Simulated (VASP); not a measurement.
La16HO24 (a cell with a defect), 41 atoms in the cell. The cell holds a defect, 41 atoms: a = 7.881 Å, b = 7.881 Å, c = 12.376 Å, α = 90.00°, β = 90.00°, γ = 120.00°. 

| Item | Value |
| --- | --- |
| Program | VASP 6.6.1 |
| Task | single point |
| Functional | PBE |
| Potentials or basis | VASP PAW PBE potentials, release 64 (La, O, H) |
| Cutoff | 520 eV |
| k mesh | 1 × 1 × 1 |
| Occupations | fermi-dirac, width 0.01 eV |
| Spin | no spin polarisation |
| Dipole correction | no |
| Charge | -1 |
| Further INCAR settings | LREAL = Auto; ALGO = Normal; EDIFF = 1e-06; NBANDS = 186; NELECT = 322.0 |

Potentials or basis: VASP PAW PBE potentials, release 64 (La, O, H).

Run with:

```sh
$ cat potpaw_PBE.64/La/POTCAR potpaw_PBE.64/O/POTCAR potpaw_PBE.64/H/POTCAR > POTCAR
$ mpirun -np 1 vasp_gam > vasp.out
```

Hardware: 1 thread of Intel(R) Xeon(R) Platinum 8259CL CPU @ 2.50GHz (Skylake/Cascade Lake), with other jobs on the host.

Task: How long does it take, and how much memory?

Result: Wall time 13 min on 1 thread of Intel(R) Xeon(R) Platinum 8259CL CPU @ 2.50GHz (Skylake/Cascade Lake), with other jobs on the host, peak memory 0.72 GiB. Counts: scf iterations 21, k points 1.
